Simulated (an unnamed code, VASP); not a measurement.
## Two plane-wave programs on Na2S

Contents of POSCAR:

```
Na2S
1.0
    0.0000000000      3.2554374590      3.2554374590
    3.2554374590      0.0000000000      3.2554374590
    3.2554374590      3.2554374590      0.0000000000
Na S
2 1
Direct
    0.2500000000      0.2500000000      0.2500000000
    0.7500000000      0.7500000000      0.7500000000
    0.0000000000      0.0000000000      0.0000000000
```

The input INCAR.step1:

```
PREC = Accurate
ENCUT = 440
EDIFF = 1E-5
ISMEAR = 0
SIGMA = 0.01
LREAL = F
LASPH = T
NELM = 120
ALGO = Normal
ISIF = 2
LWAVE = T
NBANDS = 17
GGA = PE
GGA_COMPAT = F
```

INCAR.step2

```
PREC = Accurate
ENCUT = 440
EDIFF = 1E-6
ISMEAR = 0
SIGMA = 0.01
LREAL = F
LASPH = T
NELM = 120
ALGO = Normal
ISIF = 2
LWAVE = F
LCHARG = T
METAGGA = R2SCAN
LHFCALC = T
AEXX = 0.25
LMIXTAU = T
PRECFOCK = Normal
LELF = T
LVHAR = T
NBANDS = 17
ISTART = 1
GGA_COMPAT = F
```

KPOINTS

```
regular mesh
0
Gamma
  6 6 6
```

Input for the unnamed code:

```yaml
crystal:
  lattice:
    - [0.0, 3.255437459, 3.255437459]
    - [3.255437459, 0.0, 3.255437459]
    - [3.255437459, 3.255437459, 0.0]
  atoms:
    - { symbol: Na, position: [0.25, 0.25, 0.25] }
    - { symbol: Na, position: [0.75, 0.75, 0.75] }
    - { symbol: S, position: [0.0, 0.0, 0.0] }
kpoints:
  mp_grid: { grid: [6, 6, 6] }
  band_path:
    path:
      - [0.0, 0.0, 0.0]
      - [0.5, 0.0, 0.5]
      - [0.625, 0.25, 0.625]
      - [0.375, 0.375, 0.75]
      - [0.5, 0.5, 0.5]
      - [0.5, 0.25, 0.75]
    npoints: 1
hamiltonian:
  xc: r2scan0
scf:
  occupations: { method: fixed }
  n_extra_bands: 4
output:
  forces: true
  stress: true
  eigenvalues: true
  write_density: true
  write_potential: true
  elf: true
  volumetric_format: npy
```

Alike in both runs: task single point; functional r2SCAN0; k mesh 6 × 6 × 6; no spin polarisation.

```csv
,VASP,unnamed code
version,VASP 6.6.1,unnamed code
potentials or method,"VASP PAW PBE potentials, release 64 (Na_pv, S)","plane waves, PAW"
plane-wave cutoff (eV),440,500
occupations,"gaussian, width 0.01 eV",fixed
valence electrons in the cell,20,24
```

|  | VASP | unnamed code | unnamed code less VASP |
| --- | --- | --- | --- |
| gap on the k mesh at the Fermi level (eV) | 4.52 | 4.50 | -0.022 |
| pressure (GPa) | -0.4 | -0.3 | +0.14 |

VASP's potentials were made for PBE, not for r2SCAN0. VASP's potentials hold 20 valence electrons a cell and the unnamed code's 24, so a difference there can come from the potentials and not from the codes. The unnamed code's warnings: stress exchange threshold loose, stress scf threshold loose.

Time and hardware:

- unnamed code: 26 s of wall time on 1 NVIDIA H100 GPU, with 2 threads of an AMD EPYC 7R13 (Zen 3).

Each time is that of a single run on a host shared with other jobs, which can slow it. A run may also have computed things that aren't shown. The unnamed code was a development build.
